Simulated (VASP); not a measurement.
# InP (F-43m) in VASP: relaxation of cell and atoms with LDA

Aim: the relaxation of cell and atoms of InP with LDA.

Everything below comes from runs of VASP 6.6.1. Logs are shortened: lines on timing, memory, paths and dates and some standing lists are left out, and cuts for length are marked.

### Step 1. The cell of the first run

The structure is cubic, space group F-43m (No. 216). The conventional cell has a = 5.960 Å, b = 5.960 Å, c = 5.960 Å, α = 90.00°, β = 90.00°, γ = 90.00°. Within 3.4 Å of In (site symmetry -43m) lie 4 P at 2.58 Å. P (site symmetry -43m) has 4 In at 2.58 Å within 3.4 Å.

### Step 2. Relaxation of cell and atoms, LDA

INCAR reads:

```
ALGO     = Normal         # electronic algorithm
EDIFF    = 1E-7           # SCF threshold, eV
EDIFFG   = -0.005         # ionic threshold
ENCUT    = 500            # plane-wave cutoff, eV
GGA      = CA             # functional
GGA_COMPAT= F            
IBRION   = 2              # ionic algorithm
ISIF     = 3              # what is computed and relaxed
ISMEAR   = 0              # smearing method
LASPH    = T              # aspherical terms in the spheres
LCHARG   = F              # write CHGCAR
LREAL    = F              # projectors in reciprocal space
LWAVE    = F              # write WAVECAR
NELM     = 120            # most SCF steps
NELMIN   = 4            
NSW      = 70             # ionic steps
PREC     = Accurate       # precision mode
SIGMA    = 0.02           # smearing width, eV
```

KPOINTS reads:

```
k-points
0
Gamma
  10 10 10
```

POSCAR reads:

```
InP
1.0
    0.0000000000      2.9800342120      2.9800342120
    2.9800342120      0.0000000000      2.9800342120
    2.9800342120      2.9800342120      0.0000000000
In P
1 1
Direct
    0.0000000000      0.0000000000      0.0000000000
    0.2500000000      0.2500000000      0.2500000000
```

Potentials or basis: VASP PAW LDA potentials, release 64 (In_d, P).

Run with:

```
> cat potpaw_LDA.64/In_d/POTCAR potpaw_LDA.64/P/POTCAR > POTCAR
> mpirun -np 1 vasp_std > vasp.out
```

OUTCAR:

```text
EDIFF = 1E-7
   EDIFFG = -0.005
   ENCUT = 500
   GGA = CA
   IBRION = 2
   ISIF = 3
   ISMEAR = 0
   LASPH = T
   LREAL = F
   NELM = 120
   NELMIN = 4
   NSW = 70
   PREC = Accurate

 ion  position               nearest neighbor table
   1  0.000  0.000  0.000-   2 2.58   2 2.58   2 2.58   2 2.58
   2  0.250  0.250  0.250-   1 2.58   1 2.58   1 2.58   1 2.58

  LATTYP: Found a face centered cubic cell.
 ALAT       =     5.9600684240

  Lattice vectors:

 A1 = (   0.0000000000,   2.9800342120,   2.9800342120)
 A2 = (   2.9800342120,   0.0000000000,   2.9800342120)
 A3 = (   2.9800342120,   2.9800342120,   0.0000000000)

Analysis of symmetry for initial positions (statically):
=====================================================================
 Subroutine PRICEL returns:
 Original cell was already a primitive cell.

 Routine SETGRP: Setting up the symmetry group for a
 face centered cubic supercell.

 Subroutine GETGRP returns: Found 24 space group operations
 (whereof 24 operations were pure point group operations)
 out of a pool of 48 trial point group operations.

The static configuration has the point symmetry T_d .

Analysis of symmetry for dynamics (positions and initial velocities):
=====================================================================
 Subroutine PRICEL returns:
 Original cell was already a primitive cell.

 Routine SETGRP: Setting up the symmetry group for a
 face centered cubic supercell.

 Subroutine GETGRP returns: Found 24 space group operations
 (whereof 24 operations were pure point group operations)
 out of a pool of 48 trial point group operations.

The dynamic configuration has the point symmetry T_d .

 Subroutine INISYM returns: Found 24 space group operations
 (whereof 24 operations are pure point group operations),
 and found     1 'primitive' translations

----------------------------------------------------------------------------------------

                                     Primitive cell

  volume of cell :      52.9290

  direct lattice vectors                    reciprocal lattice vectors
     0.000000000  2.980034212  2.980034212    -0.167783309  0.167783309  0.167783309
     2.980034212  0.000000000  2.980034212     0.167783309 -0.167783309  0.167783309
     2.980034212  2.980034212  0.000000000     0.167783309  0.167783309 -0.167783309

  length of vectors
     4.214404799  4.214404799  4.214404799     0.290609215  0.290609215  0.290609215

  position of ions in fractional coordinates (direct lattice)
     0.000000000  0.000000000  0.000000000
     0.250000000  0.250000000  0.250000000

  ion indices of the primitive-cell ions
   primitive index   ion index
                 1           1
                 2           2

----------------------------------------------------------------------------------------

 KPOINTS: k-points

Automatic generation of k-mesh.
 Grid dimensions read from file:
 generate k-points for:   10   10   10

 Generating k-lattice:

  Cartesian coordinates                     Fractional coordinates (reciprocal lattice)
    -0.016778331  0.016778331  0.016778331     0.100000000  0.000000000  0.000000000
     0.016778331 -0.016778331  0.016778331     0.000000000  0.100000000  0.000000000
     0.016778331  0.016778331 -0.016778331     0.000000000  0.000000000  0.100000000

  Length of vectors
     0.029060922  0.029060922  0.029060922

  Shift w.r.t. Gamma in fractional coordinates (k-lattice)
     0.000000000  0.000000000  0.000000000

 Subroutine IBZKPT returns following result:
 ===========================================

 Found     47 irreducible k-points:

 Following reciprocal coordinates:
            Coordinates               Weight
  0.000000  0.000000  0.000000      1.000000
  0.100000  0.000000  0.000000      8.000000
  0.200000  0.000000  0.000000      8.000000
  0.300000  0.000000  0.000000      8.000000
  0.400000  0.000000  0.000000      8.000000
  0.500000  0.000000  0.000000      4.000000
[... 16 lines left out ...]
  0.300000  0.300000  0.000000      6.000000
  0.400000  0.300000  0.000000     24.000000
 [... further k-points ...]
   k-points           NKPTS =     47   k-points in BZ     NKDIM =     47   number of bands    NBANDS=     13
   number of dos      NEDOS =    301   number of ions     NIONS =      2
   total plane-waves  NPLWV =  32768
   dimension x,y,z NGX =    32 NGY =   32 NGZ =   32
   dimension x,y,z NGXF=    64 NGYF=   64 NGZF=   64
   ions per type =               1   1
   NGX,Y,Z   is equivalent  to a cutoff of  12.62, 12.62, 12.62 a.u.
   NGXF,Y,Z  is equivalent  to a cutoff of  25.25, 25.25, 25.25 a.u.
 SYSTEM =  unknown system
   PREC   = accura    normal or accurate (medium, high low for compatibility)
   ISTART =      0    job   : 0-new  1-cont  2-samecut
   ICHARG =      2    charge: 1-file 2-atom 10-const
   ISPIN  =      1    spin polarized calculation?
   LNONCOLLINEAR =      F non collinear calculations
   LSORBIT =      F    spin-orbit coupling
   LASPH  =      T    aspherical Exc in radial PAW
   ENCUT  =  500.0 eV  36.75 Ry    6.06 a.u.   7.68  7.68  7.68*2*pi/ulx,y,z
   NELM   =    120;   NELMIN=  4; NELMDL= -5     # of ELM steps
   EDIFF  = 0.1E-06   stopping-criterion for ELM
   LREAL  =      F    real-space projection
   EDIFFG = -.5E-02   stopping-criterion for IOM
   NSW    =     70    number of steps for IOM
   IBRION =      2    ionic relax: 0-MD 1-quasi-New 2-CG
   NFREE  =      1    steps in history (QN), initial steepest desc. (CG)
   ISIF   =      3    stress and relaxation
   ISYM   =      2    0-nonsym 1-usesym 2-fastsym
   POTIM  = 0.5000    time-step for ionic-motion
   TEBEG  =    0.0;   TEEND  =   0.0 temperature during run
   PSTRESS=    0.0 pullay stress
   NELECT =      18.0000    total number of electrons
   NUPDOWN=      -1.0000    fix difference up-down
   EMIN   =  10.00;   EMAX   =-10.00  energy-range for DOS
   EFERMI =   0.00;   METHOD = LEGACY
   ISMEAR =     0;   SIGMA  =   0.02  broadening in eV -4-tet -1-fermi 0-gaus
   EFERMI_NEDOS =   21; number of points for ismear=-14 and -15
   IALGO  =     38    algorithm
   IMIX   =      4    mixing-type and parameters
     AMIX     =   0.40;   BMIX     =  1.00
     AMIX_MAG =   1.60;   BMIX_MAG =  1.00
  volume/ion in A,a.u.               =      26.46       178.59
  Fermi-wavevector in a.u.,A,eV,Ry     =   1.142706  2.159401 17.766167  1.305776
  Thomas-Fermi vector in A             =   2.279403
   LORBIT       =      0    0 simple, 1 ext, 2 COOP (PROOUT), +10 PAW based schemes
   GGA     = CA    functional components
   LHFCALC =     F    Hartree Fock is set to
   AEXX    =    0.0000 exact exchange contribution
   IVDW    =     0    specifies the selected vdW correction
   LEPSILON=     F    determine dielectric tensor
   LRPA    =     F    only Hartree local field effects (RPA)
 conjugate gradient relaxation of ions
 non-spin polarized calculation
 Gauss-broadening in eV      SIGMA  =   0.02
  energy-cutoff  :      500.00
  volume of cell :       52.93
 maximum number of plane-waves:      1363
   NGX = 15   NGY = 15   NGZ = 15

--------------------------------------- Ionic step        1  -------------------------------------------

 number of electron      18.0000005 magnetization

 Free energy of the ion-electron system (eV)
  ---------------------------------------------------
  ext. energy  EPLUGINS =         0.00000000
  ---------------------------------------------------
  free energy    TOTEN  =        -9.62808835 eV

  energy without entropy =       -9.62808835  energy(sigma->0) =       -9.62808835

------------------------ aborting loop because EDIFF is reached ----------------------------------------

  FORCE on cell =-STRESS in cart. coord.  units (eV):
  Direction    XX          YY          ZZ          XY          YZ          ZX
  --------------------------------------------------------------------------------------
  -------------------------------------------------------------------------------------
  Total       -1.3608125     -1.3608125     -1.3608125      0.0000000      0.0000000     -0.0000000
  in kB      -41.1922133    -41.1922133    -41.1922133      0.0000000      0.0000000     -0.0000000
  external PRESSURE =     -41.1922133 kB  Pullay stress =       0.0000000 kB
[... 57 lines left out ...]
  energy  without entropy=       -9.6630248043  energy(sigma->0) =       -9.66302480

--------------------------------------- Ionic step        3  -------------------------------------------

 number of electron      17.9999999 magnetization

 Free energy of the ion-electron system (eV)
  ---------------------------------------------------
  ext. energy  EPLUGINS =         0.00000000
  ---------------------------------------------------
  free energy    TOTEN  =        -9.67516698 eV

  energy without entropy =       -9.67516698  energy(sigma->0) =       -9.67516698

 E-fermi :   5.3140     XC(G=0):  -9.6843

 val. band max:        5.1973144038   @ k =   0.0000   0.0000   0.0000
 cond. band min:       5.8003440577   @ k =   0.0000   0.0000   0.0000
 fundamental gap:      0.6030296539
 Fermi energy:         5.3139887453

 k-point     1 :       0.0000    0.0000    0.0000
  band No.  band energies     occupation
      1      -9.0254      2.00000
      2      -9.0254      2.00000
      3      -9.0254      2.00000
      4      -8.8616      2.00000
      5      -8.8616      2.00000
      6      -6.4661      2.00000
      7       5.1973      2.00000
      8       5.1973      2.00000
      9       5.1973      2.00000
     10       5.8003      0.00000
     11       9.1605      0.00000
     12       9.1605      0.00000
     13       9.1605      0.00000
[... 353 lines left out ...]
 k-point    24 :       0.4000    0.3000    0.0000
  band No.  band energies     occupation
      1      -9.1835      2.00000
      2      -8.9433      2.00000
      3      -8.9396      2.00000
      4      -8.9007      2.00000
      5      -8.8329      2.00000
      6      -4.7255      2.00000
      7       0.3350      2.00000
      8       2.9095      2.00000
      9       3.1921      2.00000
     10       7.2800      0.00000
     11       8.1224      0.00000
     12      11.9661      0.00000
     13      12.6451      0.00000

 [... further k-points ...]

------------------------ aborting loop because EDIFF is reached ----------------------------------------

  FORCE on cell =-STRESS in cart. coord.  units (eV):
  Direction    XX          YY          ZZ          XY          YZ          ZX
  --------------------------------------------------------------------------------------
  -------------------------------------------------------------------------------------
  Total       -0.0047600     -0.0047600     -0.0047600      0.0000000      0.0000000     -0.0000000
  in kB       -0.1541105     -0.1541105     -0.1541105      0.0000000      0.0000000     -0.0000000
  external PRESSURE =      -0.1541105 kB  Pullay stress =       0.0000000 kB
[... 17 lines left out ...]
  FREE ENERGIE OF THE ION-ELECTRON SYSTEM (eV)
  ---------------------------------------------------
  free  energy   TOTEN  =        -9.6751669849 eV

  energy  without entropy=       -9.6751669849  energy(sigma->0) =       -9.67516698

 reached required accuracy - stopping structural energy minimisation
```

Wall time 50 s (1 thread of Intel Xeon 8481C, shared host); peak memory 0.18 GiB.

What came out:

* Free energy: -9.6752 eV
* Relaxed volume: 24.74 Å³/atom
* Relaxed cell: a = 4.121 Å, b = 4.121 Å, c = 4.121 Å, α = 60.00°, β = 60.00°, γ = 60.00°
* Space group after relaxing (to 0.1 Å): F-43m (No. 216)
* Energy gained by relaxing: 23.5 meV/atom
* Ionic steps: 3
* Pressure after relaxing: 0.0 GPa
* Band gap on the k mesh: 0.60 eV

Step by step:
```
step  energy change (eV)  largest force (eV/Å)  pressure (GPa)  volume (Å³)
   1              0.0000                0.0000           -4.12        52.93
   2             -0.0349                0.0000            2.53        47.89
   3             -0.0471                0.0000           -0.02        49.49
```

Final structure:
```
In P
1.0
     0.00000    2.91397    2.91397
     2.91397    0.00000    2.91397
     2.91397    2.91397    0.00000
In P
1 1
Direct
  0.00000 0.00000 0.00000
  0.25000 0.25000 0.25000
```

Caveat: semilocal functionals underestimate gaps, and a narrow one can read as zero; spin-orbit coupling is left out, which moves the levels of the heavy elements. Zero-point motion and thermal expansion aren't in these numbers.
